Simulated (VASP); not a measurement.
# MnO2 (P4_2/mnm) in VASP: a series of runs, part 2 of 2

VASP 6.6.1. Earlier steps stand in the parts before.

## (3) Single point, PBE, collinear spin, ferromagnetic start

This run uses another cell than the first one, of 9.07 Å³/atom.

INCAR reads:

```
SYSTEM = MnO2
PREC = Accurate
ENCUT = 520
EDIFF = 1E-6
ISMEAR = -1
SIGMA = 0.05
LREAL = .FALSE.
LASPH = .TRUE.
NELM = 150
ALGO = Normal
ISIF = 2
LWAVE = .FALSE.
LCHARG = .FALSE.
ISPIN = 2
MAGMOM = 4 4 0 0 0 0
LORBIT = 11
LMAXMIX = 4
GGA = PE
NBANDS = 38
```

KPOINTS reads:

```
Automatic mesh
0
G
  5 5 8
  0 0 0
```

POSCAR reads:

```
MnO2
1.0
    4.4004184607      0.0000000000      0.0000000000
    0.0000000000      4.4004184607      0.0000000000
    0.0000000000      0.0000000000      2.8097363812
Mn O
2 4
Direct
    0.5000000000      0.5000000000      0.5000000000
    0.0000000000      0.0000000000      0.0000000000
    0.8049161500      0.1950838500      0.5000000000
    0.6950838500      0.6950838500      0.0000000000
    0.1950838500      0.8049161500      0.5000000000
    0.3049161500      0.3049161500      0.0000000000
```

Potentials or basis: VASP PAW PBE potentials, release 64 (Mn_pv, O).

Started as:

```bash
cat potpaw_PBE.64/Mn_pv/POTCAR potpaw_PBE.64/O/POTCAR > POTCAR
mpirun -np 1 vasp_std > vasp.out
```

OUTCAR:

```text
SYSTEM = MnO2
   PREC = Accurate
   ENCUT = 520
   EDIFF = 1E-6
   ISMEAR = -1
   LREAL = .FALSE.
   LASPH = .TRUE.
   NELM = 150
   ISIF = 2
   ISPIN = 2
   LORBIT = 11
   GGA = PE

 ion  position               nearest neighbor table
   1  0.500  0.500  0.500-   4 1.86   6 1.86   4 1.86   6 1.86   5 1.90   3 1.90
   2  0.000  0.000  0.000-   3 1.86   5 1.86   3 1.86   5 1.86   4 1.90   6 1.90
   3  0.805  0.195  0.500-   2 1.86   2 1.86   1 1.90
   4  0.695  0.695  0.000-   1 1.86   1 1.86   2 1.90
   5  0.195  0.805  0.500-   2 1.86   2 1.86   1 1.90
   6  0.305  0.305  0.000-   1 1.86   1 1.86   2 1.90

  LATTYP: Found a simple tetragonal cell.
 ALAT       =     4.4004184607
 C/A-ratio  =     0.6385157244

  Lattice vectors:

 A1 = (   4.4004184607,   0.0000000000,   0.0000000000)
 A2 = (   0.0000000000,   4.4004184607,   0.0000000000)
 A3 = (   0.0000000000,   0.0000000000,   2.8097363812)

Analysis of symmetry for initial positions (statically):
=====================================================================
 Subroutine PRICEL returns:
 Original cell was already a primitive cell.

 Routine SETGRP: Setting up the symmetry group for a
 simple tetragonal supercell.
[... 2135 lines left out ...]
  Total        3.8216462      3.8216462      5.9493615      0.0000000      0.0000000      0.0000000
  in kB      112.5401591    112.5401591    175.1973011      0.0000000      0.0000000      0.0000000
  external PRESSURE =     133.4258731 kB  Pullay stress =       0.0000000 kB

 VOLUME and BASIS-vectors are now :
 -----------------------------------------------------------------------------
  energy-cutoff  :      520.00
  volume of cell :       54.41
      direct lattice vectors                 reciprocal lattice vectors
     4.400418461  0.000000000  0.000000000     0.227251115  0.000000000  0.000000000
     0.000000000  4.400418461  0.000000000     0.000000000  0.227251115  0.000000000
     0.000000000  0.000000000  2.809736381     0.000000000  0.000000000  0.355905275

 POSITION                                       TOTAL-FORCE (eV/Angst)
 -----------------------------------------------------------------------------------
      2.20021      2.20021      1.40487         0.000000      0.000000      0.000000
      0.00000      0.00000      0.00000         0.000000      0.000000      0.000000
      3.54197      0.85845      1.40487        -0.186000      0.186000      0.000000
      3.05866      3.05866      0.00000         0.186000      0.186000      0.000000
      0.85845      3.54197      1.40487         0.186000     -0.186000     -0.000000
      1.34176      1.34176      0.00000        -0.186000     -0.186000     -0.000000
 -----------------------------------------------------------------------------------
    total drift:                                0.000000      0.000000      0.000000

  FREE ENERGIE OF THE ION-ELECTRON SYSTEM (eV)
  ---------------------------------------------------
  free  energy   TOTEN  =       -47.5992900442 eV

  energy  without entropy=      -47.5930362634  energy(sigma->0) =      -47.59616315

 total charge

# of ion       s       p       d       tot
------------------------------------------
    1        0.365   6.493   4.934  11.791
    2        0.365   6.493   4.934  11.791
    3        1.570   3.480   0.000   5.050
    4        1.570   3.480   0.000   5.050
    5        1.570   3.480   0.000   5.050
    6        1.570   3.480   0.000   5.050
--------------------------------------------------
tot          7.009  26.907   9.867  43.783

 magnetization (x)

# of ion       s       p       d       tot
------------------------------------------
    1        0.017   0.029   2.607   2.652
    2        0.017   0.029   2.607   2.652
    3        0.001   0.107   0.000   0.108
    4        0.001   0.107   0.000   0.108
    5        0.001   0.107   0.000   0.108
    6        0.001   0.107   0.000   0.108
--------------------------------------------------
tot          0.037   0.487   5.213   5.737
```

OSZICAR:

```text
N       E                     dE             d eps       ncg     rms          rms(c)
DAV:   1     0.625982346221E+03    0.62598E+03   -0.27515E+04  4640   0.161E+03
DAV:   2    -0.550528656674E+01   -0.63149E+03   -0.57643E+03  4794   0.478E+02
DAV:   3    -0.625813048660E+02   -0.57076E+02   -0.56076E+02  5076   0.155E+02
DAV:   4    -0.635340768861E+02   -0.95277E+00   -0.95120E+00  5070   0.213E+01
DAV:   5    -0.635430827713E+02   -0.90059E-02   -0.90053E-02  4944   0.215E+00    0.471E+01
DAV:   6    -0.574798585758E+02    0.60632E+01   -0.84358E+01  5546   0.938E+01    0.518E+01
DAV:   7    -0.502050605043E+02    0.72748E+01   -0.57762E+01  4980   0.968E+01    0.225E+01
DAV:   8    -0.481993563029E+02    0.20057E+01   -0.54370E+00  4822   0.207E+01    0.102E+01
DAV:   9    -0.475944355217E+02    0.60492E+00   -0.12344E+00  5856   0.130E+01    0.370E+00
DAV:  10    -0.476070528301E+02   -0.12617E-01   -0.29238E-01  5020   0.333E+00    0.207E+00
DAV:  11    -0.476001966041E+02    0.68562E-02   -0.30169E-02  5144   0.129E+00    0.813E-01
DAV:  12    -0.475997425756E+02    0.45403E-03   -0.50879E-03  4902   0.796E-01    0.287E-01
DAV:  13    -0.475993813531E+02    0.36122E-03   -0.56587E-04  5262   0.261E-01    0.113E-01
DAV:  14    -0.475992876620E+02    0.93691E-04   -0.35355E-04  5138   0.170E-01    0.363E-02
DAV:  15    -0.475992901200E+02   -0.24580E-05   -0.44562E-05  4990   0.631E-02    0.243E-02
DAV:  16    -0.475992901151E+02    0.48385E-08   -0.11729E-05  4836   0.334E-02    0.129E-02
DAV:  17    -0.475992900442E+02    0.70939E-07   -0.10353E-06  3078   0.117E-02
   1 F= -.47599290E+02 E0= -.47596163E+02  d E =-.625378E-02  mag=     5.9567
```

It took 98 s on 1 thread of Intel Xeon Platinum 8259CL at 2.50GHz (Skylake/Cascade Lake), shared host; peak memory 0.24 GiB.

What came out:

- Free energy: -47.5993 eV
- Pressure: 13.3 GPa
- Largest force: 0.263 eV/Å
- Net moment: 5.96 μB per cell
- Site moments: Mn +2.65; O +0.11 μB
- Valence electrons inside the program's atomic spheres: Mn 11.79; O 5.05

Forces in eV/Å, atoms in the order of the input:
```
Mn   0.000  0.000  0.000
Mn   0.000  0.000  0.000
O   -0.186  0.186  0.000
O    0.186  0.186  0.000
O    0.186 -0.186  0.000
O   -0.186 -0.186  0.000
```

Stress tensor (GPa, compression positive):
```
11.25  0.00  0.00
 0.00 11.25  0.00
 0.00  0.00 17.52
```

Caveat: the stress differs along the axes, from 11 to 18 GPa; semilocal functionals often make such compounds metallic where correlation or magnetic order opens a gap, which also shifts bond lengths; the run started ferromagnetic, and an antiferromagnetic order may lie lower in energy. With open d or f shells a metallic result of PBE can be an artefact of self-interaction; +U or a hybrid may open a gap.
